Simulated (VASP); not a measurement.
Input of a VASP 6.6.1 run:

Contents of INCAR:

```
ALGO = Normal
EDIFF = 1E-6
ENCUT = 550
GGA = PE
GGA_COMPAT = False
ISIF = 2
ISMEAR = 0
KPAR = 8
LASPH = True
LCHARG = True
LREAL = False
LVHAR = True
LWAVE = False
NBANDS = 46
NELM = 120
PREC = Accurate
SIGMA = 0.02
```

KPOINTS

```
k-points
0
Gamma
  6 6 6
```

The input POSCAR:

```
Mg2Zn3Te5
1.0
    2.2265781969      1.2855155213     18.3038002038
   -2.2265781969      1.2855155213     18.3038002038
    0.0000000000     -2.5710310427     18.3038002038
Mg Zn Te
2 3 5
Direct
    0.6020546042      0.6020546042      0.6020546042
    0.1984958643      0.1984958643      0.1984958643
    0.0024538794      0.0024538794      0.0024538794
    0.7975884922      0.7975884922      0.7975884922
    0.3999910419      0.3999910419      0.3999910419
    0.6534163028      0.6534163028      0.6534163028
    0.2497170283      0.2497170283      0.2497170283
    0.8463628752      0.8463628752      0.8463628752
    0.4487588595      0.4487588595      0.4487588595
    0.0511610522      0.0511610522      0.0511610522
```

Potentials or basis: VASP PAW PBE potentials, release 64 (Mg, Zn, Te).

Launch:

```console
$ cat potpaw_PBE.64/Mg/POTCAR potpaw_PBE.64/Zn/POTCAR potpaw_PBE.64/Te/POTCAR > POTCAR
$ mpirun -np 8 vasp_std > vasp.out
```

What does it give for the band gap on the k mesh?

1.26 eV.

What does it give for the pressure?

0.0 GPa.

Predict the largest force.

0.010 eV/Å.

Forces in eV/Å, atoms in the order of the input:
```
Mg   0.000  0.000  0.003
Mg   0.000  0.000  0.003
Zn   0.000  0.000 -0.002
Zn   0.000  0.000 -0.002
Zn   0.000  0.000 -0.001
Te   0.000  0.000 -0.010
Te   0.000  0.000 -0.002
Te   0.000  0.000  0.009
Te   0.000  0.000  0.000
Te   0.000  0.000  0.003
```

Caveat: spin-orbit coupling is left out, which moves the levels of the heavy elements. A k mesh can miss the band edges.

Cost: the PBE single point behind this (10 atoms in its input) took 34 min on 8 MPI ranks of Intel Xeon Platinum 8488C (Sapphire Rapids). The host was shared, so the time is rough.
